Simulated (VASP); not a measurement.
# Ba3InBP2 in VASP: a series of runs, part 2 of 2

VASP 6.6.1. The steps go on from the part before.

### 3 Single point, PBE

This run uses another cell than the first one, of 35.68 Å³/atom.

The input, INCAR:

```
SYSTEM = Ba3InBP2
PREC = Accurate
ENCUT = 500
EDIFF = 1E-6
ISMEAR = 0
SIGMA = 0.1
LREAL = .FALSE.
LASPH = .TRUE.
NELM = 120
ALGO = Normal
ISIF = 2
LWAVE = .FALSE.
LCHARG = .FALSE.
GGA = PE
NBANDS = 37
GGA_COMPAT = .FALSE.
```

The input, KPOINTS:

```
regular mesh
0
G
  3 3 3
  0 0 0
```

The input, POSCAR:

```
Ba3InBP2
1.0
    4.1446624029      2.3929219540      4.1975922854
   -4.1446624029      2.3929219540      4.1975922854
    0.0000000000     -4.7858439080      4.1975922854
Ba In B P
3 1 1 2
Direct
    0.1422846137      0.8577153863      0.5000000000
    0.5000000000      0.1422846137      0.8577153863
    0.8577153863      0.5000000000      0.1422846137
    0.0000000000      0.0000000000      0.0000000000
    0.5000000000      0.5000000000      0.5000000000
    0.6411039630      0.6411039630      0.6411039630
    0.3588960370      0.3588960370      0.3588960370
```

Potentials or basis: VASP PAW PBE potentials, release 64 (Ba_sv, In_d, B, P).

Started as:

```
$ cat potpaw_PBE.64/Ba_sv/POTCAR potpaw_PBE.64/In_d/POTCAR potpaw_PBE.64/B/POTCAR potpaw_PBE.64/P/POTCAR > POTCAR
$ mpirun -np 1 vasp_std > vasp.out
```

OUTCAR:

```text
SYSTEM = Ba3InBP2
   PREC = Accurate
   ENCUT = 500
   EDIFF = 1E-6
   ISMEAR = 0
   LREAL = .FALSE.
   LASPH = .TRUE.
   NELM = 120
   ISIF = 2
   GGA = PE

 ion  position               nearest neighbor table
   1  0.142  0.858  0.500-   5 2.97   4 3.39   4 3.39   7 3.46   6 3.46   7 3.60   6 3.60   2 4.21
                             3 4.21   3 4.62   2 4.62   2 4.62   3 4.62
   2  0.500  0.142  0.858-   5 2.97   4 3.39   4 3.39   7 3.46   6 3.46   7 3.60   6 3.60   3 4.21
                             1 4.21   1 4.62   1 4.62   3 4.62   3 4.62
   3  0.858  0.500  0.142-   5 2.97   4 3.39   4 3.39   7 3.46   6 3.46   6 3.60   7 3.60   2 4.21
                             1 4.21   1 4.62   1 4.62   2 4.62   2 4.62
   4  0.000  0.000  0.000-   1 3.39   1 3.39   2 3.39   3 3.39   3 3.39   2 3.39
   5  0.500  0.500  0.500-   6 1.78   7 1.78   2 2.97   3 2.97   1 2.97
   6  0.641  0.641  0.641-   5 1.78   3 3.46   2 3.46   1 3.46   1 3.60   3 3.60   2 3.60
   7  0.359  0.359  0.359-   5 1.78   3 3.46   2 3.46   1 3.46   1 3.60   2 3.60   3 3.60

  LATTYP: Found a trigonal (rhomboedric) cell.
 ALAT       =     6.3658528813
 COS(alpha) =     0.1521966593

  Lattice vectors:

 A1 = (   4.1446624029,   2.3929219540,   4.1975922854)
 A2 = (  -4.1446624029,   2.3929219540,   4.1975922854)
 A3 = (   0.0000000000,  -4.7858439080,   4.1975922854)

Analysis of symmetry for initial positions (statically):
=====================================================================
 Subroutine PRICEL returns:
 Original cell was already a primitive cell.

 Routine SETGRP: Setting up the symmetry group for a
 trigonal (rhombohedral) supercell.

 Subroutine GETGRP returns: Found  6 space group operations
 (whereof  6 operations were pure point group operations)
 out of a pool of 12 trial point group operations.

The static configuration has the point symmetry D_3 .

Analysis of symmetry for dynamics (positions and initial velocities):
=====================================================================
 Subroutine PRICEL returns:
 Original cell was already a primitive cell.

 Routine SETGRP: Setting up the symmetry group for a
 trigonal (rhombohedral) supercell.

 Subroutine GETGRP returns: Found  6 space group operations
 (whereof  6 operations were pure point group operations)
 out of a pool of 12 trial point group operations.

The dynamic configuration has the point symmetry D_3 .

 Subroutine INISYM returns: Found  6 space group operations
 (whereof  6 operations are pure point group operations),
 and found     1 'primitive' translations

----------------------------------------------------------------------------------------

                                     Primitive cell

  volume of cell :     249.7866

  direct lattice vectors                    reciprocal lattice vectors
     4.144662403  2.392921954  4.197592285     0.120637087  0.069649855  0.079410603
    -4.144662403  2.392921954  4.197592285    -0.120637087  0.069649855  0.079410603
     0.000000000 -4.785843908  4.197592285     0.000000000 -0.139299710  0.079410603

  length of vectors
     6.365852881  6.365852881  6.365852881     0.160344794  0.160344794  0.160344794

  position of ions in fractional coordinates (direct lattice)
     0.142284614  0.857715386  0.500000000
     0.500000000  0.142284614  0.857715386
     0.857715386  0.500000000  0.142284614
[... 46 lines left out ...]
 -0.333333  0.333333  0.000000      6.000000
  0.333333  0.333333  0.333333      2.000000
 -0.333333  0.333333  0.333333      6.000000
   k-points           NKPTS =      6   k-points in BZ     NKDIM =      6   number of bands    NBANDS=     37
   number of dos      NEDOS =    301   number of ions     NIONS =      7
   total plane-waves  NPLWV = 110592
   dimension x,y,z NGX =    48 NGY =   48 NGZ =   48
   dimension x,y,z NGXF=    96 NGYF=   96 NGZF=   96
   ions per type =               3   1   1   2
   NGX,Y,Z   is equivalent  to a cutoff of  12.54, 12.54, 12.54 a.u.
   NGXF,Y,Z  is equivalent  to a cutoff of  25.07, 25.07, 25.07 a.u.
 SYSTEM =  Ba3InBP2
   PREC   = accura    normal or accurate (medium, high low for compatibility)
   ISTART =      0    job   : 0-new  1-cont  2-samecut
   ICHARG =      2    charge: 1-file 2-atom 10-const
   ISPIN  =      1    spin polarized calculation?
   LNONCOLLINEAR =      F non collinear calculations
   LSORBIT =      F    spin-orbit coupling
   LASPH  =      T    aspherical Exc in radial PAW
   ENCUT  =  500.0 eV  36.75 Ry    6.06 a.u.  11.61 11.61 11.61*2*pi/ulx,y,z
   NELM   =    120;   NELMIN=  2; NELMDL= -5     # of ELM steps
   EDIFF  = 0.1E-05   stopping-criterion for ELM
   LREAL  =      F    real-space projection
   EDIFFG = 0.1E-04   stopping-criterion for IOM
   NSW    =      0    number of steps for IOM
   IBRION =     -1    ionic relax: 0-MD 1-quasi-New 2-CG
   NFREE  =      0    steps in history (QN), initial steepest desc. (CG)
   ISIF   =      2    stress and relaxation
   ISYM   =      2    0-nonsym 1-usesym 2-fastsym
   POTIM  = 0.5000    time-step for ionic-motion
   TEBEG  =    0.0;   TEEND  =   0.0 temperature during run
   PSTRESS=    0.0 pullay stress
   NELECT =      56.0000    total number of electrons
   NUPDOWN=      -1.0000    fix difference up-down
   EMIN   =  10.00;   EMAX   =-10.00  energy-range for DOS
   EFERMI =   0.00;   METHOD = LEGACY
   ISMEAR =     0;   SIGMA  =   0.10  broadening in eV -4-tet -1-fermi 0-gaus
   EFERMI_NEDOS =   21; number of points for ismear=-14 and -15
   IALGO  =     38    algorithm
   IMIX   =      4    mixing-type and parameters
     AMIX     =   0.40;   BMIX     =  1.00
     AMIX_MAG =   1.60;   BMIX_MAG =  1.00
  volume/ion in A,a.u.               =      35.68       240.81
  Fermi-wavevector in a.u.,A,eV,Ry     =   0.994522  1.879374 13.457172  0.989074
  Thomas-Fermi vector in A             =   2.126479
   LORBIT       =      0    0 simple, 1 ext, 2 COOP (PROOUT), +10 PAW based schemes
   GGA     = PE    functional components
   LHFCALC =     F    Hartree Fock is set to
   AEXX    =    0.0000 exact exchange contribution
   IVDW    =     0    specifies the selected vdW correction
   LEPSILON=     F    determine dielectric tensor
   LRPA    =     F    only Hartree local field effects (RPA)
 non-spin polarized calculation
 Gauss-broadening in eV      SIGMA  =   0.10
  energy-cutoff  :      500.00
  volume of cell :      249.79
 maximum number of plane-waves:      6351
 NGX is ok and might be reduce to    48

 number of electron      55.9999986 magnetization

 Free energy of the ion-electron system (eV)
  ---------------------------------------------------
  ext. energy  EPLUGINS =         0.00000000
  ---------------------------------------------------
  free energy    TOTEN  =       -28.66693552 eV

  energy without entropy =      -28.65412618  energy(sigma->0) =      -28.66053085

 E-fermi :   2.9124     XC(G=0):  -8.1685

 val. band max:        2.9034151318   @ k =   0.0000   0.0000   0.0000
 cond. band min:       3.0950718074   @ k =  -0.3333   0.3333   0.3333
 fundamental gap:      0.1916566755
 Fermi energy:         2.9123842340

 k-point     1 :       0.0000    0.0000    0.0000
  band No.  band energies     occupation
      1     -25.4554      2.00000
      2     -25.4166      2.00000
      3     -25.4166      2.00000
      4     -11.3954      2.00000
      5     -11.3954      2.00000
      6     -11.3407      2.00000
[... 229 lines left out ...]
     36       5.6815      0.00000
     37       6.0006      0.00000

------------------------ aborting loop because EDIFF is reached ----------------------------------------

  FORCE on cell =-STRESS in cart. coord.  units (eV):
  Direction    XX          YY          ZZ          XY          YZ          ZX
  --------------------------------------------------------------------------------------
  -------------------------------------------------------------------------------------
  Total        1.5400518      1.5400518      0.9657703     -0.0000000      0.0000000      0.0000000
  in kB        9.8781748      9.8781748      6.1946281     -0.0000000      0.0000000      0.0000000
  external PRESSURE =       8.6503259 kB  Pullay stress =       0.0000000 kB

 VOLUME and BASIS-vectors are now :
 -----------------------------------------------------------------------------
  energy-cutoff  :      500.00
  volume of cell :      249.79
      direct lattice vectors                 reciprocal lattice vectors
     4.144662403  2.392921954  4.197592285     0.120637087  0.069649855  0.079410603
    -4.144662403  2.392921954  4.197592285    -0.120637087  0.069649855  0.079410603
     0.000000000 -4.785843908  4.197592285     0.000000000 -0.139299710  0.079410603

 POSITION                                       TOTAL-FORCE (eV/Angst)
 -----------------------------------------------------------------------------------
     -2.96522      0.00000      6.29639        -0.060427      0.000000      0.000000
      1.48261     -2.56796      6.29639         0.030213     -0.052331      0.000000
      1.48261      2.56796      6.29639         0.030213      0.052331      0.000000
      0.00000      0.00000      0.00000        -0.000000      0.000000      0.000000
      0.00000      0.00000      6.29639        -0.000000      0.000000      0.000000
      0.00000      0.00000      8.07328        -0.000000     -0.000000      0.039808
      0.00000      0.00000      4.51950        -0.000000      0.000000     -0.039808
 -----------------------------------------------------------------------------------
    total drift:                               -0.000000      0.000000      0.000000

  FREE ENERGIE OF THE ION-ELECTRON SYSTEM (eV)
  ---------------------------------------------------
  free  energy   TOTEN  =       -28.6669355179 eV

  energy  without entropy=      -28.6541261786  energy(sigma->0) =      -28.66053085
```

Wall time 2.6 min (1 thread of Intel Xeon 8481C, shared host); peak memory 0.35 GiB.

What came out:

```
Free energy            : -28.6669 eV
Pressure               : 0.9 GPa
Largest force          : 0.060 eV/Å
Band gap on the k mesh : zero (bands 28 and 29 overlap by 0.02 eV)
```

Forces in eV/Å, atoms in the order of the input:
```
Ba  -0.060  0.000  0.000
Ba   0.030 -0.052  0.000
Ba   0.030  0.052  0.000
In   0.000  0.000  0.000
B    0.000  0.000  0.000
P    0.000  0.000  0.040
P    0.000  0.000 -0.040
```

Caveat: spin-orbit coupling is left out, which moves the levels of the heavy elements.

The gap in the log of VASP goes by the Fermi energy; the results here count the filled bands.